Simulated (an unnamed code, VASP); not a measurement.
One calculation of Al2GaSb3, two programs

```xyz
12
Lattice="4.3861 0.0000 0.0000 -2.1930 3.7984 0.0000 0.0000 0.0000 21.6733" Properties=species:S:1:pos:R:3 pbc="T T T"
Al    2.1930    1.2661    3.6096
Al    2.1930    1.2661   18.0629
Al    0.0000    2.5323    7.2263
Al    0.0000    2.5323   14.4462
Ga    2.1930    1.2661   10.8444
Ga    0.0000    2.5323    0.0078
Sb    2.1930    1.2661    6.3163
Sb    2.1930    1.2661   13.5420
Sb    2.1930    1.2661   20.7699
Sb    0.0000    2.5323    2.7054
Sb    0.0000    2.5323    9.9333
Sb    0.0000    2.5323   17.1529
```

Alike in both runs: functional PBE; k mesh 12 × 12 × 2; occupations gaussian, width 0.02 eV; no spin polarisation.

The unnamed code relaxed the structure, and its values are those at the end. VASP's run is a single point on that final structure, the one shown.

```csv
,VASP,unnamed code
version,VASP 6.6.1,unnamed code
potentials or method,"VASP PAW PBE potentials, release 64 (Al, Ga_d, Sb), cutoff 520 eV","scalar-relativistic, plane waves, PAW"
valence electrons in the cell,68,128
```

```csv
,VASP,unnamed code,unnamed code less VASP
gap on the k mesh at the Fermi level (eV),0.32,0.32,+0.003
least direct gap on the mesh (eV),0.32,0.32,+0.003
pressure (GPa),0.1,0.0,-0.14
```

VASP's potentials hold 68 valence electrons a cell and the unnamed code's 128, so a difference there can come from the potentials and not from the codes.

Neither program's run includes spin-orbit coupling.

Run times:

- unnamed code: 239 s of wall time on 1 thread of an Intel Xeon 6975P-C (Granite Rapids), started by `dft run input.yaml --threads 1 --pin off --max-ram 2560MiB --backend cpu --events-out ev --progress --plain --runs-dir out`.

Each time is that of a single run on a shared host, so it is rough. The unnamed code's time covers its whole relaxation, of 4 steps. The unnamed code was a development build. These times show the scale of the cost.
